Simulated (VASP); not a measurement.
Set up this calculation in VASP 6.6.1, as the native input.

| Property | Result |
| --- | --- |
| Task | single point |
| Functional | PBE |
| Potentials or basis | VASP PAW PBE potentials, release 64 (Be, Te, S) |
| Cutoff | 600 eV |
| k mesh | 3 × 3 × 3 |
| Occupations | gaussian, width 0.15 eV |
| Spin | no spin polarisation |
| Dipole correction | no |
| Further INCAR settings | ALGO = Normal; EDIFF = 1e-06; NBANDS = 25 |

The structure of BeTeS4 lies in POSCAR:

```
BeTeS4
1.0
    0.0000000000      3.8012887076      3.8012887076
    3.8012887076      0.0000000000      3.8012887076
    3.8012887076      3.8012887076      0.0000000000
Be Te S
1 1 4
Direct
    0.0000000000      0.0000000000      0.0000000000
    0.2500000000      0.2500000000      0.2500000000
    0.1432184514      0.6189271829      0.6189271829
    0.6189271829      0.6189271829      0.6189271829
    0.6189271829      0.6189271829      0.1432184514
    0.6189271829      0.1432184514      0.6189271829
```

The cell was generated, and may not be a known phase.

One way to write it, as run:

INCAR

```
ALGO = Normal
EDIFF = 1E-6
ENCUT = 600
GGA = PE
GGA_COMPAT = False
ISIF = 2
ISMEAR = 0
LASPH = True
LCHARG = False
LREAL = False
LWAVE = False
NBANDS = 25
NELM = 120
PREC = Accurate
SIGMA = 0.15
```

KPOINTS

```
k-points
0
Gamma
  3 3 3
```

Potentials or basis: VASP PAW PBE potentials, release 64 (Be, Te, S).

Launch:

```bash
$ cat potpaw_PBE.64/Be/POTCAR potpaw_PBE.64/Te/POTCAR potpaw_PBE.64/S/POTCAR > POTCAR
$ mpirun -np 1 vasp_std > vasp.out
```

It gave:

The pressure is -0.3 GPa. The largest force is 0.078 eV/Å. The band gap on the k mesh is zero (bands 16 and 17 overlap by 1.24 eV).

Caveat: the k points lie up to 0.48 Å⁻¹ apart, too coarse for converged energies and pressures of a metal; spin-orbit coupling is left out, which moves the levels of the heavy elements.

Run time: 29 s on 1 thread of Intel Xeon 8259CL, on a shared host, peak memory 0.28 GiB.
